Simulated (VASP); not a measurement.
# Hf (P6_3/mmc) in VASP: single point with PBEsol

Aim: the single point of Hf with PBEsol.

Program: VASP 6.6.1. These are calculated values, not measurements. Logs are shortened: lines on timing, memory, paths and dates and some standing lists are left out, and cuts for length are marked.

### 1 The cell of the first run

Symmetry: P6_3/mmc, No. 194, hexagonal system. The conventional cell has a = 3.161 Å, b = 3.161 Å, c = 4.995 Å, α = 90.00°, β = 90.00°, γ = 120.00°. Within 4.1 Å of Hf (site symmetry -6m2) lie 12 Hf at 3.09 to 3.16 Å.

### 2 Single point, PBEsol

INCAR

```
ALGO = Normal ; EDIFF = 1E-6
ENCUT = 500 ; GGA = PS
GGA_COMPAT = F ; ISIF = 2
ISMEAR = 0 ; LASPH = T
LCHARG = T ; LELF = T
LREAL = F ; LVHAR = T
LWAVE = F ; NBANDS = 17
NELM = 120 ; PREC = Accurate
SIGMA = 0.1
```

KPOINTS

```
k-points
0
Gamma
  15 15 8
```

POSCAR

```
Hf
1.0
    3.1605956814      0.0000000000      0.0000000000
   -1.5802978407      2.7371561512      0.0000000000
    0.0000000000      0.0000000000      4.9951444056
Hf
2
Direct
    0.3333333333      0.6666666667      0.2500000000
    0.6666666667      0.3333333333      0.7500000000
```

Potentials or basis: VASP PAW PBE potentials, release 64 (Hf_pv).

Command:

```console
cat potpaw_PBE.64/Hf_pv/POTCAR > POTCAR
mpirun -np 1 vasp_std > vasp.out
```

OUTCAR:

```text
EDIFF = 1E-6
   ENCUT = 500
   GGA = PS
   ISIF = 2
   ISMEAR = 0
   LASPH = T
   LREAL = F
   NELM = 120
   PREC = Accurate

 ion  position               nearest neighbor table
   1  0.333  0.667  0.250-   2 3.09   2 3.09   2 3.09   2 3.09   2 3.09   2 3.09
   2  0.667  0.333  0.750-   1 3.09   1 3.09   1 3.09   1 3.09   1 3.09   1 3.09

  LATTYP: Found a hexagonal cell.
 ALAT       =     3.1605956814
 C/A-ratio  =     1.5804439761

  Lattice vectors:

 A1 = (   3.1605956814,   0.0000000000,   0.0000000000)
 A2 = (  -1.5802978407,   2.7371561512,   0.0000000000)
 A3 = (   0.0000000000,   0.0000000000,   4.9951444056)

Analysis of symmetry for initial positions (statically):
=====================================================================
 Subroutine PRICEL returns:
 Original cell was already a primitive cell.

 Routine SETGRP: Setting up the symmetry group for a
 hexagonal supercell.

 Subroutine GETGRP returns: Found 24 space group operations
 (whereof 12 operations were pure point group operations)
 out of a pool of 24 trial point group operations.

The static configuration has the point symmetry D_3d.
 The point group associated with its full space group is D_6h.

Analysis of symmetry for dynamics (positions and initial velocities):
=====================================================================
 Subroutine PRICEL returns:
 Original cell was already a primitive cell.

 Routine SETGRP: Setting up the symmetry group for a
 hexagonal supercell.

 Subroutine GETGRP returns: Found 24 space group operations
 (whereof 12 operations were pure point group operations)
 out of a pool of 24 trial point group operations.

The dynamic configuration has the point symmetry D_3d.
 The point group associated with its full space group is D_6h.

 Subroutine INISYM returns: Found 24 space group operations
 (whereof 12 operations are pure point group operations),
 and found     1 'primitive' translations

----------------------------------------------------------------------------------------

                                     Primitive cell

  volume of cell :      43.2132

  direct lattice vectors                    reciprocal lattice vectors
     3.160595681  0.000000000  0.000000000     0.316396053  0.182671347  0.000000000
    -1.580297841  2.737156151  0.000000000     0.000000000  0.365342693  0.000000000
     0.000000000  0.000000000  4.995144406     0.000000000  0.000000000  0.200194413

  length of vectors
     3.160595681  3.160595681  4.995144406     0.365342693  0.365342693  0.200194413

  position of ions in fractional coordinates (direct lattice)
     0.333333333  0.666666667  0.250000000
     0.666666667  0.333333333  0.750000000

  ion indices of the primitive-cell ions
   primitive index   ion index
                 1           1
                 2           2

----------------------------------------------------------------------------------------

 KPOINTS: k-points

Automatic generation of k-mesh.
 Grid dimensions read from file:
 generate k-points for:   15   15    8

 Generating k-lattice:

  Cartesian coordinates                     Fractional coordinates (reciprocal lattice)
     0.021093070  0.012178090  0.000000000     0.066666667  0.000000000  0.000000000
     0.000000000  0.024356180  0.000000000     0.000000000  0.066666667  0.000000000
     0.000000000  0.000000000  0.025024302     0.000000000  0.000000000  0.125000000

  Length of vectors
     0.024356180  0.024356180  0.025024302

  Shift w.r.t. Gamma in fractional coordinates (k-lattice)
     0.000000000  0.000000000  0.000000000

 Subroutine IBZKPT returns following result:
 ===========================================

 Found    135 irreducible k-points:

 Following reciprocal coordinates:
            Coordinates               Weight
  0.000000  0.000000  0.000000      1.000000
  0.066667  0.000000  0.000000      6.000000
  0.133333  0.000000  0.000000      6.000000
  0.200000  0.000000  0.000000      6.000000
  0.266667  0.000000  0.000000      6.000000
  0.333333  0.000000  0.000000      6.000000
[... 16 lines left out ...]
  0.333333  0.200000  0.000000     12.000000
  0.400000  0.200000  0.000000      6.000000
 [... further k-points ...]
   k-points           NKPTS =    135   k-points in BZ     NKDIM =    135   number of bands    NBANDS=     17
   number of dos      NEDOS =    301   number of ions     NIONS =      2
   total plane-waves  NPLWV =  20736
   dimension x,y,z NGX =    24 NGY =   24 NGZ =   36
   dimension x,y,z NGXF=    48 NGYF=   48 NGZF=   72
   ions per type =               2
   NGX,Y,Z   is equivalent  to a cutoff of  12.62, 12.62, 11.98 a.u.
   NGXF,Y,Z  is equivalent  to a cutoff of  25.25, 25.25, 23.96 a.u.
 SYSTEM =  unknown system
   PREC   = accura    normal or accurate (medium, high low for compatibility)
   ISTART =      0    job   : 0-new  1-cont  2-samecut
   ICHARG =      2    charge: 1-file 2-atom 10-const
   ISPIN  =      1    spin polarized calculation?
   LNONCOLLINEAR =      F non collinear calculations
   LSORBIT =      F    spin-orbit coupling
   LASPH  =      T    aspherical Exc in radial PAW
   ENCUT  =  500.0 eV  36.75 Ry    6.06 a.u.   5.76  5.76  9.11*2*pi/ulx,y,z
   NELM   =    120;   NELMIN=  2; NELMDL= -5     # of ELM steps
   EDIFF  = 0.1E-05   stopping-criterion for ELM
   LREAL  =      F    real-space projection
   EDIFFG = 0.1E-04   stopping-criterion for IOM
   NSW    =      0    number of steps for IOM
   IBRION =     -1    ionic relax: 0-MD 1-quasi-New 2-CG
   NFREE  =      0    steps in history (QN), initial steepest desc. (CG)
   ISIF   =      2    stress and relaxation
   ISYM   =      2    0-nonsym 1-usesym 2-fastsym
   POTIM  = 0.5000    time-step for ionic-motion
   TEBEG  =    0.0;   TEEND  =   0.0 temperature during run
   PSTRESS=    0.0 pullay stress
   NELECT =      20.0000    total number of electrons
   NUPDOWN=      -1.0000    fix difference up-down
   EMIN   =  10.00;   EMAX   =-10.00  energy-range for DOS
   EFERMI =   0.00;   METHOD = LEGACY
   ISMEAR =     0;   SIGMA  =   0.10  broadening in eV -4-tet -1-fermi 0-gaus
   EFERMI_NEDOS =   21; number of points for ismear=-14 and -15
   IALGO  =     38    algorithm
   IMIX   =      4    mixing-type and parameters
     AMIX     =   0.40;   BMIX     =  1.00
     AMIX_MAG =   1.60;   BMIX_MAG =  1.00
  volume/ion in A,a.u.               =      21.61       145.81
  Fermi-wavevector in a.u.,A,eV,Ry     =   1.266327  2.393012 21.818097  1.603585
  Thomas-Fermi vector in A             =   2.399534
   LORBIT       =      0    0 simple, 1 ext, 2 COOP (PROOUT), +10 PAW based schemes
   GGA     = PS    functional components
   LHFCALC =     F    Hartree Fock is set to
   AEXX    =    0.0000 exact exchange contribution
   IVDW    =     0    specifies the selected vdW correction
   LEPSILON=     F    determine dielectric tensor
   LRPA    =     F    only Hartree local field effects (RPA)
 non-spin polarized calculation
 Gauss-broadening in eV      SIGMA  =   0.10
  energy-cutoff  :      500.00
  volume of cell :       43.21
 maximum number of plane-waves:      1114
 NGX is ok and might be reduce to    24

 number of electron      19.9999997 magnetization

 Free energy of the ion-electron system (eV)
  ---------------------------------------------------
  ext. energy  EPLUGINS =         0.00000000
  ---------------------------------------------------
  free energy    TOTEN  =       -21.01000585 eV

  energy without entropy =      -21.00257424  energy(sigma->0) =      -21.00629005

 E-fermi :   5.0073     XC(G=0): -11.5514

 val. band max:        4.9887452166   @ k =   0.0667   0.0667   0.1250
 cond. band min:       5.0213008699   @ k =   0.0667   0.0000   0.5000
 fundamental gap:      0.0325556533
 Fermi energy:         5.0072590097

 k-point     1 :       0.0000    0.0000    0.0000
  band No.  band energies     occupation
      1     -26.0117      2.00000
      2     -25.1694      2.00000
      3     -25.1694      2.00000
      4     -25.0288      2.00000
      5     -25.0249      2.00000
      6     -25.0249      2.00000
[... 9 lines left out ...]
     16       7.6822      0.00000
     17      10.5137      0.00000

 k-point     2 :       0.0667    0.0000    0.0000
  band No.  band energies     occupation
      1     -25.9987      2.00000
      2     -25.1974      2.00000
      3     -25.1788      2.00000
      4     -25.0546      2.00000
      5     -25.0348      2.00000
      6     -25.0285      2.00000
[... 9 lines left out ...]
     16       7.5454      0.00000
     17      10.6275      0.00000

 k-point     3 :       0.1333    0.0000    0.0000
  band No.  band energies     occupation
      1     -25.9607      2.00000
      2     -25.2766      2.00000
      3     -25.2049      2.00000
      4     -25.1369      2.00000
      5     -25.0528      2.00000
      6     -25.0394      2.00000
[... 9 lines left out ...]
     16       7.5335      0.00000
     17      10.8912      0.00000

 k-point     4 :       0.2000    0.0000    0.0000
  band No.  band energies     occupation
      1     -25.9010      2.00000
      2     -25.3932      2.00000
      3     -25.2542      2.00000
      4     -25.2419      2.00000
      5     -25.0831      2.00000
      6     -25.0565      2.00000
[... 9 lines left out ...]
     16       8.1302      0.00000
     17      11.1791      0.00000
[... 343 lines left out ...]
      1     -25.6705      2.00000
      2     -25.6389      2.00000
      3     -25.5919      2.00000
      4     -25.3874      2.00000
      5     -25.2464      2.00000
      6     -25.2302      2.00000
[... 9 lines left out ...]
     16      11.1940      0.00000
     17      11.5541      0.00000

 k-point    23 :       0.3333    0.2000    0.0000
  band No.  band energies     occupation
      1     -25.7283      2.00000
      2     -25.5926      2.00000
      3     -25.5658      2.00000
      4     -25.4506      2.00000
      5     -25.3030      2.00000
      6     -25.2602      2.00000
[... 9 lines left out ...]
     16      11.1767      0.00000
     17      12.1495      0.00000

 k-point    24 :       0.4000    0.2000    0.0000
  band No.  band energies     occupation
      1     -25.7484      2.00000
      2     -25.5851      2.00000
      3     -25.5302      2.00000
      4     -25.4813      2.00000
      5     -25.3327      2.00000
      6     -25.2705      2.00000
[... 9 lines left out ...]
     16      11.1697      0.00000
     17      11.6622      0.00000

 [... further k-points ...]

------------------------ aborting loop because EDIFF is reached ----------------------------------------

  FORCE on cell =-STRESS in cart. coord.  units (eV):
  Direction    XX          YY          ZZ          XY          YZ          ZX
  --------------------------------------------------------------------------------------
  -------------------------------------------------------------------------------------
  Total       -0.0937194     -0.0937194     -0.1181058      0.0000000      0.0000000      0.0000000
  in kB       -3.4747491     -3.4747491     -4.3789021      0.0000000      0.0000000      0.0000000
  external PRESSURE =      -3.7761334 kB  Pullay stress =       0.0000000 kB

 VOLUME and BASIS-vectors are now :
 -----------------------------------------------------------------------------
  energy-cutoff  :      500.00
  volume of cell :       43.21
      direct lattice vectors                 reciprocal lattice vectors
     3.160595681  0.000000000  0.000000000     0.316396053  0.182671347  0.000000000
    -1.580297841  2.737156151  0.000000000     0.000000000  0.365342693  0.000000000
     0.000000000  0.000000000  4.995144406     0.000000000  0.000000000  0.200194413

 POSITION                                       TOTAL-FORCE (eV/Angst)
 -----------------------------------------------------------------------------------
     -0.00000      1.82477      1.24879        -0.000000      0.000000      0.000000
      1.58030      0.91239      3.74636         0.000000     -0.000000      0.000000
 -----------------------------------------------------------------------------------
    total drift:                               -0.000000      0.000000     -0.000000

  FREE ENERGIE OF THE ION-ELECTRON SYSTEM (eV)
  ---------------------------------------------------
  free  energy   TOTEN  =       -21.0100058496 eV

  energy  without entropy=      -21.0025742413  energy(sigma->0) =      -21.00629005
```

Run time: 87 s. Hardware: 1 thread of Intel Xeon (Emerald Rapids), shared host; peak memory 0.21 GiB.

What came out:

```yaml
Free_energy: -21.0100 eV
Pressure: -0.4 GPa
Band_gap_on_the_k_mesh: zero (bands 10 and 11 overlap by 1.61 eV)
```

Levels at points of the mesh, in eV from the Fermi level:
```
           k point  band 6  band 7  band 8  band 9  band 10  band 11  band 12  band 13  band 14  band 15
(0.00, 0.00, 0.00)  -30.03   -7.51   -3.83    0.80     1.17     1.17     1.47     2.03     2.03     2.67
(0.00, 0.00, 0.50)  -30.10   -5.46   -5.46    0.13     0.13     1.05     1.05     1.05     1.05     4.96
```

Caveat: the PAW data sets were made with another functional, which shifts forces and pressure a little; spin-orbit coupling is left out, which moves the levels of the heavy elements.

The gap in the log of VASP goes by the Fermi energy; the results here count the filled bands.